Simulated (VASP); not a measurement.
Input of a VASP 6.6.1 run:

The input INCAR:

```
SYSTEM = GaN
PREC = Accurate
ENCUT = 520
EDIFF = 1E-6
ISMEAR = -1
SIGMA = 0.02
LREAL = .False.
LASPH = .True.
NELM = 120
ALGO = Normal
ISIF = 2
LWAVE = .False.
LCHARG = .False.
LDIPOL = .True.
IDIPOL = 3
DIPOL = 0.5 0.5 0.333
GGA = PE
NBANDS = 16
GGA_COMPAT = .False.
NELMDL = -8
```

The input KPOINTS:

```
Automatic mesh
0
Gamma
  12 12 1
  0 0 0
```

POSCAR

```
GaN
1.0
    3.1806379023      0.0000000000      0.0000000000
   -1.5903189512      2.7545132237      0.0000000000
    0.0000000000      0.0000000000     24.6000000000
Ga N
1 1
Direct
    0.3333333333      0.6666666667      0.3333333333
    0.6666666667      0.3333333333      0.3333333333
```

Potentials or basis: VASP PAW PBE potentials, release 64 (Ga_d, N).

Launch:

```sh
$ cat potpaw_PBE.64/Ga_d/POTCAR potpaw_PBE.64/N/POTCAR > POTCAR
$ mpirun -np 1 vasp_std > vasp.out
```

**Question.** Estimate the band gap on the k mesh.

**Answer.** 2.33 eV (least direct gap 2.56 eV).

Run time: the PBE single point behind this (2 atoms in its input) took 2.4 min of wall time on one MPI rank of Intel Xeon (Emerald Rapids). The host was shared, so the time is rough.
